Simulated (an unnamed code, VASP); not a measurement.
## Si: VASP beside the unnamed code

File POSCAR:

```
Si
1.0
    2.3219529570     -3.9352796608      0.0000000000
    2.3219529570      3.9352796608      0.0000000000
    0.0000000000      0.0000000000      4.6500831006
Si
4
Direct
    0.1525000000      0.8475000000      0.0785000000
    0.6525000000      0.3475000000      0.4215000000
    0.8475000000      0.1525000000      0.9215000000
    0.3475000000      0.6525000000      0.5785000000
```

The input INCAR.step1:

```
SYSTEM = Si
PREC = Accurate
ENCUT = 520
ISMEAR = 0
SIGMA = 0.1
LREAL = .False.
LASPH = .True.
NELM = 80
NBANDS = 16
GGA = PE
ALGO = Normal
EDIFF = 1E-4
LWAVE = .True.
LCHARG = .False.
```

INCAR.step2

```
SYSTEM = Si
PREC = Accurate
ENCUT = 520
EDIFF = 1E-7
ISMEAR = 0
SIGMA = 0.1
LREAL = .False.
LASPH = .True.
NELM = 80
ALGO = Normal
ISIF = 2
LWAVE = .False.
LCHARG = .False.
METAGGA = R2SCAN
LMIXTAU = .True.
NBANDS = 16
ISTART = 1
```

The input KPOINTS:

```
Automatic mesh
0
Gamma
  4 4 4
  0 0 0
```

Input for the unnamed code:

```yaml
crystal:
  lattice:
    - [2.321952957, -3.9352796608, 0.0]
    - [2.321952957, 3.9352796608, 0.0]
    - [0.0, 0.0, 4.6500831006]
  atoms:
    - { symbol: Si, position: [0.1525, 0.8475, 0.0785] }
    - { symbol: Si, position: [0.6525, 0.3475, 0.4215] }
    - { symbol: Si, position: [0.8475, 0.1525, 0.9215] }
    - { symbol: Si, position: [0.3475, 0.6525, 0.5785] }
basis:
  ecutwfc: 500
kpoints:
  mp_grid: { grid: [4, 4, 4] }
hamiltonian:
  xc: r2scan
scf:
  occupations: { method: gaussian, width: 0.1 }
  lower_state_search: "off"
output:
  forces: true
  stress: true
  eigenvalues: true
```

Alike in both runs: task single point; functional r2SCAN; k mesh 4 × 4 × 4; occupations gaussian, width 0.1 eV; no spin polarisation.

```csv
,VASP,unnamed code
version,VASP 6.6.1,unnamed code
potentials or method,"VASP PAW PBE potentials, release 64 (Si)","scalar-relativistic, plane waves, PAW"
plane-wave cutoff (eV),520,500
valence electrons in the cell,16,16
```

VASP gave:

* gap on the k mesh at the Fermi level (eV): none
* pressure (GPa): -10.5
* traceless stress, the component that is largest in VASP (GPa): -1.18
* rms of the force components (eV/Å): 0.465

What did the unnamed code give for the same quantities?

gap on the k mesh at the Fermi level (eV): none; pressure (GPa): -10.5; traceless stress, the component that is largest in VASP (GPa): -1.19; rms of the force components (eV/Å): 0.467.

VASP's potentials were made for PBE, not for r2SCAN. Atom by atom the forces differ by 0.002 eV/Å (rms over components). A gap of «none» marks a metal or a gap that the smearing closes.

The k mesh is coarse, so the values compare programs but aren't converged.
